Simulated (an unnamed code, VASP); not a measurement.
# Sn2TeO2 in VASP and in the unnamed code

```xyz
10
Lattice="9.1256 0.0000 0.0000 0.0000 9.1256 0.0000 0.0000 0.0000 3.1513" Properties=species:S:1:pos:R:3 pbc="T T T"
Sn    6.1398    1.5770    1.5756
Sn    2.9857    7.5485    1.5756
Sn    1.5770    2.9857    1.5756
Sn    7.5485    6.1398    1.5756
Te    4.5628    4.5628    0.0000
Te    0.0000    0.0000    0.0000
O     2.0339    6.5967    0.0000
O     7.0917    2.5289    0.0000
O     6.5967    7.0917    0.0000
O     2.5289    2.0339    0.0000
```

Change from the starting cell: species swapped into the Er2InCu2 type (P4/mbm, No. 127).

Alike in both runs: functional PBE; k mesh 4 × 4 × 12; occupations gaussian, width 0.1 eV; no spin polarisation.

The unnamed code relaxed the structure, and its values are those at the end. VASP's run is a single point on that final structure, the one shown.

|  | VASP | unnamed code |
| --- | --- | --- |
| version | VASP 6.6.1 | unnamed code |
| potentials or method | VASP PAW PBE potentials, release 64 (Sn_d, Te, O) | scalar-relativistic, plane waves, PAW |
| plane-wave cutoff (eV) | 520 | 420 |
| valence electrons in the cell | 92 | 112 |

The unnamed code gave:

- gap on the k mesh at the Fermi level (eV): none
- pressure (GPa): 0.0
- rms of the force components (eV/Å): 0.002

Q: What did VASP give for the same quantities?

A: gap on the k mesh at the Fermi level (eV): none; pressure (GPa): 0.1; rms of the force components (eV/Å): 0.042.

A gap of «none» marks a metal or a gap that the smearing closes. VASP's potentials hold 92 valence electrons a cell and the unnamed code's 112, so a difference there can come from the potentials and not from the codes.

Neither program's run includes spin-orbit coupling.

Run times:

|  | VASP | unnamed code |
| --- | --- | --- |
| wall time | not given | 82 s |
| run on | 1 core | 1 thread |
| processor | Intel Xeon Platinum 8488C (Sapphire Rapids) | Intel Xeon 6975P-C (Granite Rapids) |
| launch command | `mpirun -np 1 vasp_std > vasp.out` | `dft run input.yaml --threads 1 --pin off --max-ram 2560MiB --backend cpu --events-out ev --progress --plain --runs-dir out` |

Each run was timed once on a host shared with other jobs, which can slow it. The unnamed code's time covers its whole relaxation, of 3 steps. The unnamed code was a development build. These times show the scale of the cost.
